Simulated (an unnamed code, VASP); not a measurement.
**In: VASP beside the unnamed code**

```
CELL_PARAMETERS angstrom
3.33548 0.00000 0.00000
-1.66774 2.88861 0.00000
0.00000 0.00000 5.50914
ATOMIC_POSITIONS crystal
In 0.66667 0.33333 0.75000
In 0.33333 0.66667 0.25000
```

Alike in both runs: task relaxation of cell and atoms; functional PBEsol-based screened hybrid with a share of 0.25 of exact exchange and HFSCREEN = 0.207; k mesh 5 × 5 × 3; occupations fermi-dirac, width 0.05 eV; no spin polarisation.

```csv
,VASP,unnamed code
version,VASP 6.6.1,unnamed code
potentials or method,"VASP PAW PBE potentials, release 64 (In_d)",unnamed-code PAW
plane-wave cutoff (eV),600,420
valence electrons in the cell,26,26
```

The unnamed code gave:

```
gap on the k mesh at the Fermi level, each at its own relaxed structure (eV)  : none
relaxed volume (Å³/atom)                                                      : 25.44
relaxed length of the cell vector where the two differ most in proportion (Å) : 5.443
```

**Question.** Which values does VASP return?

**Answer.** gap on the k mesh at the Fermi level, each at its own relaxed structure (eV): none; relaxed volume (Å³/atom): 25.49; relaxed length of the cell vector where the two differ most in proportion (Å): 5.447.

VASP's potentials were made for PBE, not for PBEsol-based screened hybrid. A gap of «none» marks a metal or a gap that the smearing closes.

The k mesh is coarse, so the values compare programs but aren't converged. Noted on the unnamed code's run: the plane-wave basis is chosen anew once the cell has moved, so the energies of steps on either side of that aren't comparable.

Cost of the runs:

- unnamed code: 31 s of wall time on 1 NVIDIA H100 GPU, with 2 threads of an AMD EPYC 7R13 (Zen 3).

Each run was timed once on a host shared with other jobs, which can slow it. The unnamed code's time covers its whole relaxation, of 5 steps. The unnamed code was a development build.
